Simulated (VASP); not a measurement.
A run of VASP 6.6.1 is set up as follows.

File INCAR:

```
ALGO = Normal
EDIFF = 1E-6
ENCUT = 600
GGA = PE
GGA_COMPAT = F
ISIF = 2
ISMEAR = -1
LASPH = T
LCHARG = T
LELF = T
LREAL = F
LVHAR = T
LWAVE = F
NBANDS = 10
NELM = 120
PREC = Accurate
SIGMA = 0.15
```

KPOINTS

```
k-points
0
Gamma
  3 3 3
```

File POSCAR:

```
BeAl
1.0
   -2.7296330000      0.0461820000      2.8638380000
   -0.0302290000      2.7019570000      2.8797900000
   -2.6758350000      2.6322060000      0.0999800000
Al Be
1 1
Direct
    0.4764810000      0.8243880000      0.9491820000
    0.6617210000      1.0072320000      1.3870880000
```

Potentials or basis: VASP PAW PBE potentials, release 64 (Al, Be).

The run is started by

```bash
$ cat potpaw_PBE.64/Al/POTCAR potpaw_PBE.64/Be/POTCAR > POTCAR
$ mpirun -np 1 vasp_std > vasp.out
```

Problem. Predict the largest force.

Solution. 9.926 eV/Å.

Problem. Predict the pressure.

Solution. 14.3 GPa.

Stress tensor (GPa, compression positive):
```
 14.41 -22.44  21.76
-22.44  13.50 -21.83
 21.76 -21.83  15.02
```

Caveat: the k points lie up to 0.69 Å⁻¹ apart; forces of over 1 eV/Å act on the atoms, so gaps and moduli don't describe the material at rest.

The PBE single point behind this (2 atoms in its input) took 3.3 s of wall time on one MPI rank of Intel Xeon 6975P-C (Granite Rapids). The host was shared, so the time is rough.
